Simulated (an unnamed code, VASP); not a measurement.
CuI in VASP and in the unnamed code

INCAR

```
ALGO = Normal
EDIFF = 1E-6
ENCUT = 520
GGA = PE
ISIF = 2
ISMEAR = -1
LASPH = True
LCHARG = False
LREAL = False
LWAVE = False
NBANDS = 16
NELM = 60
PREC = Accurate
SIGMA = 0.02
```

Contents of KPOINTS:

```
k-points
0
Gamma
  8 8 8
```

POSCAR

```
CuI
1.0
    0.0451804342      3.0120289450      3.0120289450
    3.0120289450      0.0451804342      3.0120289450
    3.0572093791      3.0572093791     -0.0000000001
Cu I
1 1
Direct
    0.0034247061      0.0034247061     -0.0034247061
    0.2465752939      0.2465752939      0.2534247061
```

Input for the unnamed code:

```yaml
crystal:
  lattice:
    - [0.0451804342, 3.012028945, 3.012028945]
    - [3.012028945, 0.0451804342, 3.012028945]
    - [3.0572093791, 3.0572093791, -1.0e-10]
  atoms:
    - { symbol: Cu, position: [0.0034247061, 0.0034247061, -0.0034247061] }
    - { symbol: I, position: [0.2465752939, 0.2465752939, 0.2534247061] }
kpoints:
  mp_grid: { grid: [8, 8, 8] }
  band_path:
    path:
      - [0.0, 0.0, 0.0]
      - [-0.5, -0.5, 0.0]
      - [-0.375, -0.375, 0.25]
      - [-0.375, 0.0, 0.375]
      - [0.0, 0.0, 0.5]
      - [-0.5, -0.25, 0.25]
    npoints: 1
hamiltonian:
  xc: pbe
scf:
  occupations: { method: fermi_dirac, width: 0.02 }
  n_extra_bands: 4
output:
  forces: true
  stress: true
  eigenvalues: true
```

Change from the starting cell: shear_xy strain +3.0%.

Alike in both runs: task single point; functional PBE; k mesh 8 × 8 × 8; occupations fermi-dirac, width 0.02 eV; no spin polarisation.

```csv
,VASP,unnamed code
version,VASP 6.6.1,unnamed code
potentials or method,"VASP PAW PBE potentials, release 64 (Cu, I)","plane waves, PAW"
plane-wave cutoff (eV),520,420
valence electrons in the cell,18,36
```

VASP gave:

```
gap on the k mesh at the Fermi level (eV)                     : 1.17
pressure (GPa)                                                : 1.1
traceless stress, the component that is largest in VASP (GPa) : -0.66
```

Question: What did the unnamed code give for the same quantities?

Answer: gap on the k mesh at the Fermi level (eV): 1.15; pressure (GPa): 1.1; traceless stress, the component that is largest in VASP (GPa): -0.66.

VASP's potentials hold 18 valence electrons a cell and the unnamed code's 36, so a difference there can come from the potentials and not from the codes.

Neither program's run includes spin-orbit coupling.

Run times:

- unnamed code: 12 s of wall time on 2 threads (processor not recorded), started by `dft run input.yaml --threads 2 --pin off --max-ram 2211MiB --backend cpu --events-out ev --progress --plain --runs-dir out`.

Each run was timed once on a host shared with other jobs, which can slow it. A run may also have computed things that aren't shown. The unnamed code was a development build. These times show the scale of the cost.
